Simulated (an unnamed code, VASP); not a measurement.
# SnO2: VASP beside the unnamed code

POSCAR

```
SnO2
1.0
    0.0000000000      3.7061740619      4.3549526356
   -3.2096408885     -1.8530870310      4.3549526356
    3.2096408885     -1.8530870310      4.3549526356
Sn O
4 8
Direct
    0.5091849449      0.5091849449      0.5091849449
    0.5000000000      0.0000000000      0.0000000000
    0.0000000000      0.0000000000      0.5000000000
    0.0000000000      0.5000000000      0.0000000000
    0.2412464623      0.2412464623      0.2412464623
    0.2412464623      0.7412464623      0.7412464623
    0.7412464623      0.7412464623      0.2412464623
    0.7412464623      0.2412464623      0.7412464623
    0.7587535377      0.7587535377      0.7587535377
    0.7587535377      0.2587535377      0.2587535377
    0.2587535377      0.2587535377      0.7587535377
    0.2587535377      0.7587535377      0.2587535377
```

The input INCAR.step1:

```
SYSTEM = SnO2
PREC = Accurate
ENCUT = 520
ISMEAR = 0
SIGMA = 0.05
LREAL = .FALSE.
LASPH = .TRUE.
NELM = 60
NBANDS = 64
GGA = PE
ALGO = Normal
EDIFF = 1E-4
LWAVE = .TRUE.
LCHARG = .FALSE.
```

File INCAR.step2:

```
SYSTEM = SnO2
PREC = Accurate
ENCUT = 520
EDIFF = 1E-7
ISMEAR = 0
SIGMA = 0.05
LREAL = .FALSE.
LASPH = .TRUE.
NELM = 60
ALGO = Normal
ISIF = 2
LWAVE = .FALSE.
LCHARG = .FALSE.
METAGGA = R2SCAN
LMIXTAU = .TRUE.
NBANDS = 64
ISTART = 1
```

File KPOINTS:

```
regular mesh
0
G
  6 6 6
  0 0 0
```

Input for the unnamed code:

```yaml
crystal:
  lattice:
    - [0.0, 3.7061740619, 4.3549526356]
    - [-3.2096408885, -1.853087031, 4.3549526356]
    - [3.2096408885, -1.853087031, 4.3549526356]
  atoms:
    - { symbol: Sn, position: [0.5091849449, 0.5091849449, 0.5091849449] }
    - { symbol: Sn, position: [0.5, 0.0, 0.0] }
    - { symbol: Sn, position: [0.0, 0.0, 0.5] }
    - { symbol: Sn, position: [0.0, 0.5, 0.0] }
    - { symbol: O, position: [0.2412464623, 0.2412464623, 0.2412464623] }
    - { symbol: O, position: [0.2412464623, 0.7412464623, 0.7412464623] }
    - { symbol: O, position: [0.7412464623, 0.7412464623, 0.2412464623] }
    - { symbol: O, position: [0.7412464623, 0.2412464623, 0.7412464623] }
    - { symbol: O, position: [0.7587535377, 0.7587535377, 0.7587535377] }
    - { symbol: O, position: [0.7587535377, 0.2587535377, 0.2587535377] }
    - { symbol: O, position: [0.2587535377, 0.2587535377, 0.7587535377] }
    - { symbol: O, position: [0.2587535377, 0.7587535377, 0.2587535377] }
basis:
  ecutwfc: 500
kpoints:
  mp_grid: { grid: [6, 6, 6] }
hamiltonian:
  xc: r2scan
scf:
  occupations: { method: gaussian, width: 0.05 }
output:
  forces: true
  stress: true
  eigenvalues: true
```

Alike in both runs: task single point; functional r2SCAN; k mesh 6 × 6 × 6; occupations gaussian, width 0.05 eV; no spin polarisation.

```csv
,VASP,unnamed code
version,VASP 6.6.1,unnamed code
potentials or method,"VASP PAW PBE potentials, release 64 (Sn_d, O)","scalar-relativistic, plane waves, PAW"
plane-wave cutoff (eV),520,500
valence electrons in the cell,104,104
```

|  | VASP | unnamed code | unnamed code less VASP |
| --- | --- | --- | --- |
| gap on the k mesh at the Fermi level (eV) | 2.31 | 2.31 | +0.004 |
| least direct gap on the mesh (eV) | 2.31 | 2.31 | +0.004 |
| pressure (GPa) | 1.3 | 0.2 | -1.15 |
| traceless stress, the component that is largest in VASP (GPa) | -1.01 | -0.29 | +0.721 |
| rms of the force components (eV/Å) | 0.346 | 0.337 | -0.0091 |

VASP's potentials were made for PBE, not for r2SCAN. Atom by atom the forces differ by 0.041 eV/Å (rms over components). With one functional, cell and mesh, what is left measures potentials, basis and numerics.

Run times:

|  | VASP | unnamed code |
| --- | --- | --- |
| wall time | not given | 60 s |
| run on | 1 core | 1 thread |
| processor | Intel Xeon 6975P-C (Granite Rapids) | Arm Neoverse V1 |
| launch command | `mpirun -np 1 vasp_std > vasp.out` | `dft run input.yaml --threads 1 --pin off --max-ram 2560MiB --backend cpu --events-out ev --progress --plain --runs-dir out` |

Each time is that of a single run on a shared host, so it is rough. A time includes anything else that the run computed. The unnamed code was a development build. These times show the scale of the cost.
